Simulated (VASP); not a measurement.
A run of VASP 6.6.1 is set up as follows.

File INCAR:

```
  PREC = Accurate
  ENCUT = 600
  EDIFF = 1E-6
  ISMEAR = -1
  SIGMA = 0.05
  LREAL = F
  LASPH = T
  NELM = 80
  ALGO = Normal
  ISIF = 3
  LWAVE = F
  LCHARG = F
  GGA = PS
  IBRION = 2
  NSW = 100
  EDIFFG = -0.01
```

Contents of KPOINTS:

```
Automatic mesh
0
Gamma
  4 4 6
```

Contents of POSCAR:

```
MgZn3O4
1.0
    3.0665410605     -4.2130740256      0.0430208930
    3.0477800976      4.1998065608     -0.0099681985
    0.0165755106     -0.0187922740      3.0425879384
Mg Zn O
1 3 4
Direct
    0.4987186649      0.4944208858      0.0039468940
    0.0065708344      0.5043462382      0.5122954742
    0.4991070623      0.0032021245      0.4964346447
   -0.0018914091     -0.0039661939      0.0095277074
    0.2392834767      0.7432220052     -0.0089187053
    0.7417482824      0.7500728379      0.4940990769
    0.2570660677      0.2582017330      0.4863991088
    0.7597752147      0.2553664440      0.0009345566
```

Potentials or basis: VASP PAW PBE potentials, release 64 (Mg, Zn, O).

Launch:

```sh
$ cat potpaw_PBE.64/Mg/POTCAR potpaw_PBE.64/Zn/POTCAR potpaw_PBE.64/O/POTCAR > POTCAR
$ mpirun -np 1 vasp_std > vasp.out
```

**Question.** What does it give for the relaxed volume?

**Answer.** 9.64 Å³/atom.

**Question.** What does it give for the band gap on the k mesh?

**Answer.** 1.26 eV.

**Question.** Estimate the space group after relaxing (to 0.1 Å).

**Answer.** Cmmm (No. 65).

The path:
| step | energy change (eV) | largest force (eV/Å) | pressure (GPa) | volume (Å³) |
| --- | --- | --- | --- | --- |
| 1 | 0.0000 | 0.5388 | -1.66 | 78.25 |
| 2 | -0.0498 | 0.2278 | 0.52 | 77.10 |
| 3 | -0.0542 | 0.1806 | 1.57 | 76.65 |
| 4 | -0.0662 | 0.1662 | -0.57 | 77.43 |
| 5 | -0.0663 | 0.1709 | -0.60 | 77.49 |
| 6 | -0.0714 | 0.0989 | -0.15 | 77.25 |
| 7 | -0.0725 | 0.0784 | 0.20 | 77.09 |
| 8 | -0.0743 | 0.0702 | -0.02 | 77.18 |
| 9 | -0.0747 | 0.0677 | -0.17 | 77.24 |
| 10 | -0.0754 | 0.0216 | 0.08 | 77.12 |
| 11 | -0.0754 | 0.0188 | 0.16 | 77.09 |
| 12 | -0.0755 | 0.0130 | -0.08 | 77.21 |
| 13 | -0.0755 | 0.0125 | -0.09 | 77.18 |
| 14 | -0.0755 | 0.0128 | -0.06 | 77.17 |
| 15 | -0.0756 | 0.0064 | 0.01 | 77.15 |

Caveat: the PAW data sets were made with another functional, which shifts forces and pressure a little.

The PBEsol cell relaxation behind this (8 atoms in its input) took 11 min of wall time on one MPI rank of AMD EPYC 9R45 (Zen 5). The host was shared with other jobs, which can slow a run.
